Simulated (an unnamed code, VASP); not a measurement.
**NaH in VASP and in the unnamed code**

```xyz
2
Lattice="0.0000 2.5969 2.4647 2.5969 0.0000 2.4647 2.5969 2.5969 0.0000" Properties=species:S:1:pos:R:3 pbc="T T T"
Na    0.0000    0.0000    0.0000
H     1.2985    1.2985    1.2324
```

Change from the starting cell: uniaxial_z strain -5.1%.

Alike in both runs: task single point; functional HSE06; k mesh 6 × 6 × 6; no spin polarisation.

```csv
,VASP,unnamed code
version,VASP 6.6.1,unnamed code
potentials or method,"VASP PAW PBE potentials, release 64 (Na_pv, H)","plane waves, PAW"
plane-wave cutoff (eV),520,420
occupations,"gaussian, width 0.01 eV",fixed
valence electrons in the cell,8,10
```

```tsv
	VASP	unnamed code	unnamed code less VASP
gap on the k mesh at the Fermi level (eV)	4.59	4.60	+0.006
pressure (GPa)	1.1	1.1	-0.01
traceless stress, the component that is largest in VASP (GPa)	0.06	0.07	+0.003
```

VASP's potentials hold 8 valence electrons a cell and the unnamed code's 10, so a difference there can come from the potentials and not from the codes. The unnamed code's warnings: stress exchange threshold loose, stress scf threshold loose.

How long it took:

|  | VASP | unnamed code |
| --- | --- | --- |
| wall time | not given | 22 s |
| run on | 1 core | 4 threads |
| processor | Intel Xeon Platinum 8488C (Sapphire Rapids) | not recorded |
| launch command | `mpirun -np 1 vasp_std > vasp.out` | `dft run input.yaml --threads 4 --pin off --max-ram 3686MiB --backend cpu --events-out ev --progress --plain --runs-dir out` |

Each run was timed once on a shared host, so it is rough. A run may also have computed things that aren't shown. The unnamed code was a development build. These times show the scale of the cost.
